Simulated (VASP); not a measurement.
# AgCl (P2_1/m) in VASP: single point with PBE

Aim: the single point of AgCl with PBE.

Program: VASP 6.6.1. These are calculated values, not measurements. Logs are shortened: lines on timing, memory, paths and dates and some standing lists are left out, and cuts for length are marked.

### Step 1. The cell of the first run

It takes space group P2_1/m (No. 11, monoclinic). The conventional cell has a = 3.927 Å, b = 4.003 Å, c = 5.599 Å, α = 90.00°, β = 95.63°, γ = 90.00°. Ag (site symmetry m) has 6 Cl at 2.77 to 2.90 Å and 2 Ag at 3.37 Å within 3.6 Å. Cl (site symmetry m) has 6 Ag at 2.77 to 2.90 Å within 3.6 Å.

### Step 2. Single point, PBE

File INCAR:

```
PREC = Accurate ; ENCUT = 520
EDIFF = 1E-7 ; ISMEAR = 0
SIGMA = 0.1 ; LREAL = F
LASPH = T ; NELM = 100
ALGO = Normal ; ISIF = 2
LWAVE = F ; LCHARG = T
GGA = PE ; LELF = T
LVHAR = T ; NBANDS = 26
```

File KPOINTS:

```
regular mesh
0
Gamma
  6 4 4
```

File POSCAR:

```
AgCl
1.0
    3.9268790000      0.0000000000      0.0000000000
    0.0000000000      4.0030470000      0.0000000000
   -0.5491550000      0.0000000000      5.5724250000
Ag Cl
2 2
Direct
    0.1840190000      0.2500000000      0.2180810000
    0.8159810000      0.7500000000      0.7819190000
    0.7076580000      0.7500000000      0.2625640000
    0.2923420000      0.2500000000      0.7374360000
```

Potentials or basis: VASP PAW PBE potentials, release 64 (Ag, Cl).

Run with:

```console
> cat potpaw_PBE.64/Ag/POTCAR potpaw_PBE.64/Cl/POTCAR > POTCAR
> mpirun -np 1 vasp_std > vasp.out
```

OUTCAR:

```text
PREC = Accurate
   ENCUT = 520
   EDIFF = 1E-7
   ISMEAR = 0
   LREAL = F
   LASPH = T
   NELM = 100
   ISIF = 2
   GGA = PE

 ion  position               nearest neighbor table
   1  0.184  0.250  0.218-   4 2.77   3 2.77   3 2.77   3 2.86   3 2.86   4 2.90   2 3.37   2 3.37

   2  0.816  0.750  0.782-   3 2.77   4 2.77   4 2.77   4 2.86   4 2.86   3 2.90   1 3.37   1 3.37

   3  0.708  0.750  0.263-   2 2.77   1 2.77   1 2.77   1 2.86   1 2.86   2 2.90
   4  0.292  0.250  0.737-   1 2.77   2 2.77   2 2.77   2 2.86   2 2.86   1 2.90

  LATTYP: Found a simple monoclinic cell.
 ALAT       =     3.9268790000
 B/A-ratio  =     1.0193965742
 C/A-ratio  =     1.4259209062
 COS(beta)  =    -0.0980735704

  Lattice vectors:

 A1 = (   3.9268790000,   0.0000000000,   0.0000000000)
 A2 = (   0.0000000000,   4.0030470000,   0.0000000000)
 A3 = (  -0.5491550000,   0.0000000000,   5.5724250000)

Analysis of symmetry for initial positions (statically):
=====================================================================
 Subroutine PRICEL returns:
 Original cell was already a primitive cell.

 Routine SETGRP: Setting up the symmetry group for a
 simple monoclinic supercell.

 Subroutine GETGRP returns: Found  4 space group operations
 (whereof  2 operations were pure point group operations)
 out of a pool of  4 trial point group operations.

The static configuration has the point symmetry S_2 .
 The point group associated with its full space group is C_2h.

Analysis of symmetry for dynamics (positions and initial velocities):
=====================================================================
 Subroutine PRICEL returns:
 Original cell was already a primitive cell.

 Routine SETGRP: Setting up the symmetry group for a
 simple monoclinic supercell.

 Subroutine GETGRP returns: Found  4 space group operations
 (whereof  2 operations were pure point group operations)
 out of a pool of  4 trial point group operations.

The dynamic configuration has the point symmetry S_2 .
 The point group associated with its full space group is C_2h.

 Subroutine INISYM returns: Found  4 space group operations
 (whereof  2 operations are pure point group operations),
 and found     1 'primitive' translations

----------------------------------------------------------------------------------------

                                     Primitive cell

  volume of cell :      87.5956

  direct lattice vectors                    reciprocal lattice vectors
     3.926879000  0.000000000  0.000000000     0.254655160  0.000000000  0.025095924
     0.000000000  4.003047000  0.000000000     0.000000000  0.249809707  0.000000000
    -0.549155000  0.000000000  5.572425000     0.000000000  0.000000000  0.179455085

  length of vectors
     3.926879000  4.003047000  5.599418862     0.255888757  0.249809707  0.179455085

  position of ions in fractional coordinates (direct lattice)
     0.184019000  0.250000000  0.218081000
     0.815981000  0.750000000  0.781919000
     0.707658000  0.750000000  0.262564000
     0.292342000  0.250000000  0.737436000

  ion indices of the primitive-cell ions
   primitive index   ion index
                 1           1
                 2           2
                 3           3
                 4           4

----------------------------------------------------------------------------------------

 KPOINTS: regular mesh

Automatic generation of k-mesh.
 Grid dimensions read from file:
 generate k-points for:    6    4    4

 Generating k-lattice:

  Cartesian coordinates                     Fractional coordinates (reciprocal lattice)
     0.042442527  0.000000000  0.004182654     0.166666667  0.000000000 -0.000000000
     0.000000000  0.062452427  0.000000000     0.000000000  0.250000000  0.000000000
     0.000000000  0.000000000  0.044863771     0.000000000  0.000000000  0.250000000

  Length of vectors
     0.042648126  0.062452427  0.044863771

  Shift w.r.t. Gamma in fractional coordinates (k-lattice)
     0.000000000  0.000000000  0.000000000

 Subroutine IBZKPT returns following result:
 ===========================================

 Found     42 irreducible k-points:

 Following reciprocal coordinates:
            Coordinates               Weight
  0.000000  0.000000  0.000000      1.000000
  0.166667  0.000000  0.000000      2.000000
  0.333333  0.000000 -0.000000      2.000000
  0.500000  0.000000  0.000000      1.000000
  0.000000  0.250000  0.000000      2.000000
  0.166667  0.250000  0.000000      4.000000
[... 16 lines left out ...]
 -0.333333  0.250000  0.250000      4.000000
 -0.166667  0.250000  0.250000      4.000000
 [... further k-points ...]
   k-points           NKPTS =     42   k-points in BZ     NKDIM =     42   number of bands    NBANDS=     26
   number of dos      NEDOS =    301   number of ions     NIONS =      4
   total plane-waves  NPLWV =  37800
   dimension x,y,z NGX =    30 NGY =   30 NGZ =   42
   dimension x,y,z NGXF=    60 NGYF=   60 NGZF=   84
   ions per type =               2   2
   NGX,Y,Z   is equivalent  to a cutoff of  12.70, 12.46, 12.47 a.u.
   NGXF,Y,Z  is equivalent  to a cutoff of  25.40, 24.92, 24.94 a.u.
 SYSTEM =  unknown system
   PREC   = accura    normal or accurate (medium, high low for compatibility)
   ISTART =      0    job   : 0-new  1-cont  2-samecut
   ICHARG =      2    charge: 1-file 2-atom 10-const
   ISPIN  =      1    spin polarized calculation?
   LNONCOLLINEAR =      F non collinear calculations
   LSORBIT =      F    spin-orbit coupling
   LASPH  =      T    aspherical Exc in radial PAW
   ENCUT  =  520.0 eV  38.22 Ry    6.18 a.u.   7.30  7.44 10.41*2*pi/ulx,y,z
   NELM   =    100;   NELMIN=  2; NELMDL= -5     # of ELM steps
   EDIFF  = 0.1E-06   stopping-criterion for ELM
   LREAL  =      F    real-space projection
   EDIFFG = 0.1E-05   stopping-criterion for IOM
   NSW    =      0    number of steps for IOM
   IBRION =     -1    ionic relax: 0-MD 1-quasi-New 2-CG
   NFREE  =      0    steps in history (QN), initial steepest desc. (CG)
   ISIF   =      2    stress and relaxation
   ISYM   =      2    0-nonsym 1-usesym 2-fastsym
   POTIM  = 0.5000    time-step for ionic-motion
   TEBEG  =    0.0;   TEEND  =   0.0 temperature during run
   PSTRESS=    0.0 pullay stress
   NELECT =      36.0000    total number of electrons
   NUPDOWN=      -1.0000    fix difference up-down
   EMIN   =  10.00;   EMAX   =-10.00  energy-range for DOS
   EFERMI =   0.00;   METHOD = LEGACY
   ISMEAR =     0;   SIGMA  =   0.10  broadening in eV -4-tet -1-fermi 0-gaus
   EFERMI_NEDOS =   21; number of points for ismear=-14 and -15
   IALGO  =     38    algorithm
   IMIX   =      4    mixing-type and parameters
     AMIX     =   0.40;   BMIX     =  1.00
     AMIX_MAG =   1.60;   BMIX_MAG =  1.00
  volume/ion in A,a.u.               =      21.90       147.78
  Fermi-wavevector in a.u.,A,eV,Ry     =   1.217161  2.300102 20.156786  1.481482
  Thomas-Fermi vector in A             =   2.352491
   LORBIT       =      0    0 simple, 1 ext, 2 COOP (PROOUT), +10 PAW based schemes
   GGA     = PE    functional components
   LHFCALC =     F    Hartree Fock is set to
   AEXX    =    0.0000 exact exchange contribution
   IVDW    =     0    specifies the selected vdW correction
   LEPSILON=     F    determine dielectric tensor
   LRPA    =     F    only Hartree local field effects (RPA)
 non-spin polarized calculation
 Gauss-broadening in eV      SIGMA  =   0.10
  energy-cutoff  :      520.00
  volume of cell :       87.60
 maximum number of plane-waves:      2386
 NGX is ok and might be reduce to    30

 number of electron      36.0000001 magnetization

 Free energy of the ion-electron system (eV)
  ---------------------------------------------------
  ext. energy  EPLUGINS =         0.00000000
  ---------------------------------------------------
  free energy    TOTEN  =       -10.75437693 eV

  energy without entropy =      -10.75437693  energy(sigma->0) =      -10.75437693

 E-fermi :   3.8331     XC(G=0):  -9.8428

 val. band max:        3.4206700396   @ k =   0.5000   0.0000   0.5000
 cond. band min:       4.2617749045   @ k =   0.0000   0.0000   0.0000
 fundamental gap:      0.8411048649
 Fermi energy:         3.8330729277

 k-point     1 :       0.0000    0.0000    0.0000
  band No.  band energies     occupation
      1     -11.4465      2.00000
      2     -10.9870      2.00000
      3      -0.6536      2.00000
      4       0.4289      2.00000
      5       0.4989      2.00000
      6       0.7092      2.00000
[... 18 lines left out ...]
     25      14.6544      0.00000
     26      14.6971      0.00000

 k-point     2 :       0.1667    0.0000    0.0000
  band No.  band energies     occupation
      1     -11.3801      2.00000
      2     -10.9729      2.00000
      3      -0.6160      2.00000
      4      -0.1723      2.00000
      5       0.0484      2.00000
      6       0.1681      2.00000
[... 18 lines left out ...]
     25      13.8738      0.00000
     26      14.2905      0.00000

 k-point     3 :       0.3333    0.0000   -0.0000
  band No.  band energies     occupation
      1     -11.2236      2.00000
      2     -10.9636      2.00000
      3      -0.9026      2.00000
      4      -0.7210      2.00000
      5      -0.4994      2.00000
      6      -0.3936      2.00000
[... 18 lines left out ...]
     25      12.8249      0.00000
     26      13.0175      0.00000

 k-point     4 :       0.5000    0.0000    0.0000
  band No.  band energies     occupation
      1     -11.1107      2.00000
      2     -10.9911      2.00000
      3      -1.1545      2.00000
      4      -1.1076      2.00000
      5      -0.5479      2.00000
      6      -0.4449      2.00000
[... 18 lines left out ...]
     25      12.4115      0.00000
     26      12.5551      0.00000
[... 496 lines left out ...]
      1     -11.0538      2.00000
      2     -10.9776      2.00000
      3      -1.0777      2.00000
      4      -0.8690      2.00000
      5      -0.4428      2.00000
      6      -0.3103      2.00000
[... 18 lines left out ...]
     25      12.3823      0.00000
     26      13.6351      0.00000

 k-point    23 :      -0.3333    0.2500    0.2500
  band No.  band energies     occupation
      1     -11.1321      2.00000
      2     -10.9592      2.00000
      3      -1.0260      2.00000
      4      -0.7688      2.00000
      5      -0.4759      2.00000
      6      -0.3806      2.00000
[... 18 lines left out ...]
     25      12.3374      0.00000
     26      13.5408      0.00000

 k-point    24 :      -0.1667    0.2500    0.2500
  band No.  band energies     occupation
      1     -11.2223      2.00000
      2     -10.9873      2.00000
      3      -0.9094      2.00000
      4      -0.7561      2.00000
      5      -0.4314      2.00000
      6      -0.1462      2.00000
[... 18 lines left out ...]
     25      12.4675      0.00000
     26      13.1540      0.00000

 [... further k-points ...]
[... 5 lines left out ...]
  --------------------------------------------------------------------------------------
  -------------------------------------------------------------------------------------
  Total       -0.1571524     -0.2054989     -0.1802923      0.0000000      0.0000000      0.0752475
  in kB       -2.8744125     -3.7587000     -3.2976556      0.0000000      0.0000000      1.3763231
  external PRESSURE =      -3.3102560 kB  Pullay stress =       0.0000000 kB

 VOLUME and BASIS-vectors are now :
 -----------------------------------------------------------------------------
  energy-cutoff  :      520.00
  volume of cell :       87.60
      direct lattice vectors                 reciprocal lattice vectors
     3.926879000  0.000000000  0.000000000     0.254655160  0.000000000  0.025095924
     0.000000000  4.003047000  0.000000000     0.000000000  0.249809707  0.000000000
    -0.549155000  0.000000000  5.572425000     0.000000000  0.000000000  0.179455085

 POSITION                                       TOTAL-FORCE (eV/Angst)
 -----------------------------------------------------------------------------------
      0.60286      1.00076      1.21524         0.037395      0.000000      0.057339
      2.77486      3.00229      4.35718        -0.037395      0.000000     -0.057339
      2.63470      3.00229      1.46312         0.032668      0.000000     -0.009332
      0.74302      1.00076      4.10931        -0.032668     -0.000000      0.009332
 -----------------------------------------------------------------------------------
    total drift:                               -0.000000      0.000000     -0.000000

  FREE ENERGIE OF THE ION-ELECTRON SYSTEM (eV)
  ---------------------------------------------------
  free  energy   TOTEN  =       -10.7543769262 eV

  energy  without entropy=      -10.7543769261  energy(sigma->0) =      -10.75437693
```

Run time: 55 s. Hardware: 1 thread of Intel Xeon Platinum 8124M at 3.00GHz (Skylake/Cascade Lake), shared host; peak memory 0.23 GiB.

What came out:

- Free energy: -10.7544 eV
- Pressure: -0.3 GPa
- Largest force: 0.068 eV/Å
- Band gap on the k mesh: 0.84 eV (least direct gap 2.23 eV)

Forces in eV/Å, atoms in the order of the input:
```
Ag   0.037  0.000  0.057
Ag  -0.037  0.000 -0.057
Cl   0.033  0.000 -0.009
Cl  -0.033  0.000  0.009
```

Stress tensor (GPa, compression positive):
```
-0.29  0.00  0.14
 0.00 -0.38  0.00
 0.14  0.00 -0.33
```

A k mesh can miss the band edges.
